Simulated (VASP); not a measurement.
A run of VASP 6.6.1:

Contents of INCAR:

```
SYSTEM = SrB
ALGO = Normal ; EDIFF = 1E-7
EDIFFG = -0.01 ; ENCUT = 500
GGA = PE ; GGA_COMPAT = .False.
IBRION = 2 ; ISIF = 3
ISMEAR = 0 ; LASPH = .True.
LCHARG = .False. ; LREAL = .False.
LWAVE = .False. ; NELM = 120
NELMIN = 4 ; NSW = 100
PREC = Accurate ; SIGMA = 0.1
```

The input KPOINTS:

```
k-points
0
Gamma
  16 16 16
  0 0 0
```

POSCAR

```
SrB
1.0
    3.5113700234      0.0000000000      0.0000000000
    0.0000000000      3.5113700234      0.0000000000
    0.0000000000      0.0000000000      3.5113700234
Sr B
1 1
Direct
    0.0000000000      0.0000000000      0.0000000000
    0.5000000000      0.5000000000      0.5000000000
```

Potentials or basis: VASP PAW PBE potentials, release 64 (Sr_sv, B).

The run is started by

```sh
$ cat potpaw_PBE.64/Sr_sv/POTCAR potpaw_PBE.64/B/POTCAR > POTCAR
$ mpirun -np 1 vasp_std > vasp.out
```

Hardware: 1 thread of Intel Xeon 8481C (shared host).

Problem. How long does it take, and how much memory?

Solution. It took 2.4 min on 1 thread of Intel Xeon 8481C (shared host), peak memory 0.23 GiB. Counts: scf iterations 21, k points 165, ion steps 2.
